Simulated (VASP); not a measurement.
# Ta2B2C3: relaxation of shape and atoms at fixed volume with PBE

Ta2B2C3:

```
CELL_PARAMETERS angstrom
2.91438 0.00000 0.00000
-1.45719 2.52392 0.00000
0.00000 0.00000 11.62432
ATOMIC_POSITIONS crystal
Ta 0.33333 0.66667 0.12259
Ta 0.66667 0.33333 0.87741
B 0.00000 0.00000 0.28654
B 0.00000 0.00000 0.71346
C 0.33333 0.66667 0.71857
C 0.66667 0.33333 0.28143
C 0.00000 0.00000 0.00000
```

```json
{"Program": "VASP 6.6.1", "Task": "relaxation of shape and atoms at fixed volume", "Functional": "PBE", "Potentials or basis": "VASP PAW PBE potentials, release 64 (Ta_pv, B, C)", "Cutoff": "600 eV", "k mesh": "12 × 12 × 4", "Occupations": "gaussian, width 0.1 eV", "Spin": "no spin polarisation", "Dipole correction": "no", "Further INCAR settings": "ALGO = Normal; EDIFF = 1e-07; IBRION = 2; EDIFFG = -0.01; NSW = 50; ISIF = 4"}
```

- Energy gained by relaxing: 10.8 meV/atom
- Ionic steps: 10
- Pressure after relaxing: -0.1 GPa
- Band gap on the k mesh: zero (bands 20 and 21 overlap by 0.65 eV)

Forces in eV/Å, atoms in the order of the input:
```
Ta   0.000  0.000  0.000
Ta   0.000  0.000  0.000
B    0.000  0.000  0.003
B    0.000  0.000 -0.003
C    0.000  0.000  0.000
C    0.000  0.000  0.000
C    0.000  0.000  0.000
```

Step by step:
```csv
step,energy change (eV),largest force (eV/Å),pressure (GPa),volume (Å³)
1,0.0000,0.2791,-8.08,85.50
2,-0.0200,0.2440,-6.64,85.50
3,-0.0236,0.2891,-5.73,85.50
4,-0.0416,0.2502,-4.71,85.50
5,-0.0712,0.1875,-1.52,85.50
6,-0.0724,0.2520,-0.66,85.50
7,-0.0675,0.4354,0.75,85.50
8,-0.0755,0.0365,-0.13,85.50
9,-0.0755,0.0236,-0.09,85.50
10,-0.0756,0.0027,-0.11,85.50
```

Final structure:
```
CELL_PARAMETERS angstrom
2.87913 0.00000 0.00000
-1.43957 2.49340 0.00000
0.00000 0.00000 11.91066
ATOMIC_POSITIONS crystal
Ta 0.33333 0.66667 0.11833
Ta 0.66667 0.33333 0.88167
B 0.00000 0.00000 0.27665
B 0.00000 0.00000 0.72335
C 0.33333 0.66667 0.72825
C 0.66667 0.33333 0.27175
C 0.00000 0.00000 0.00000
```

Levels at points of the mesh, in eV from the Fermi level:
```csv
k point,band 16,band 17,band 18,band 19,band 20,band 21,band 22,band 23,band 24
"(0.00, 0.00, 0.00)",-2.21,-2.21,-1.25,-1.25,0.57,0.57,1.83,2.00,2.00
"(0.50, 0.00, 0.00)",-4.33,-2.74,-2.60,-2.42,-0.54,1.59,2.42,3.39,4.32
"(0.00, 0.00, 0.50)",-2.21,-2.21,-1.25,-1.25,0.57,0.57,1.81,2.00,2.00
"(0.50, 0.00, 0.50)",-4.33,-2.73,-2.61,-2.42,-0.53,1.60,2.40,3.39,4.31
```

Wall time 28 min on 1 thread of Oxide Virtual Turin-like Processor (shared host), peak memory 0.31 GiB.

Caveat: spin-orbit coupling is left out, which moves the levels of the heavy elements; this functional lacks dispersion, which binds layers or chains, so the pressure and a relaxed spacing across them are unreliable.
